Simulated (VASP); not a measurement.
Input of a VASP 6.6.1 run:

File INCAR:

```
ALGO = Normal ; EDIFF = 1E-6
ENCUT = 400 ; GGA = PE
GGA_COMPAT = F ; ISIF = 2
ISMEAR = -1 ; LASPH = T
LCHARG = T ; LELF = T
LREAL = F ; LVHAR = T
LWAVE = F ; NBANDS = 70
NELM = 120 ; PREC = Accurate
SIGMA = 0.15
```

The input KPOINTS:

```
k-points
0
Gamma
  2 2 2
```

File POSCAR:

```
Rh
1.0
    0.0000000000      3.8233080000      3.8233080000
    3.8233080000      0.0000000000      3.8233080000
    3.8233080000      3.8233080000      0.0000000000
Rh
8
Direct
    0.0000597650     -0.0085139623      0.0149063324
    0.0025419087      0.0046508155      0.5019756452
    0.0169170258      0.4939379720     -0.0139680089
    0.0014933403      0.4977136291      0.4961024589
    0.4960781344      0.0027676295     -0.0051116729
    0.4990879626     -0.0119422762      0.5081735502
    0.4946567214      0.5017050680     -0.0004710580
    0.4866569735      0.5174711271      0.5021045911
```

Potentials or basis: VASP PAW PBE potentials, release 64 (Rh_pv).

The run is started by

```console
$ cat potpaw_PBE.64/Rh_pv/POTCAR > POTCAR
$ mpirun -np 1 vasp_std > vasp.out
```

Predict the band gap on the k mesh.

zero (bands 60 and 61 overlap by 1.63 eV).

Estimate the largest force.

2.353 eV/Å.

Predict the pressure.

-4.6 GPa.

Forces on the atoms (eV/Å):
```
Rh  -0.438 -1.259  0.389
Rh  -0.125 -0.615 -0.658
Rh   1.854 -0.565 -1.165
Rh   0.488  0.360 -0.189
Rh   0.038  0.964  0.286
Rh   0.696 -0.587  1.260
Rh  -0.270  0.994  0.189
Rh  -2.242  0.708 -0.112
```

Caveat: the k points lie up to 0.71 Å⁻¹ apart, too coarse for converged energies and pressures of a metal; forces of over 1 eV/Å act on the atoms, so gaps and moduli don't describe the material at rest.

Time and hardware: the PBE single point behind this (8 atoms in its input) needed 63 s on one MPI rank of Intel Xeon 8259CL. The host was shared with other jobs, which can slow a run.
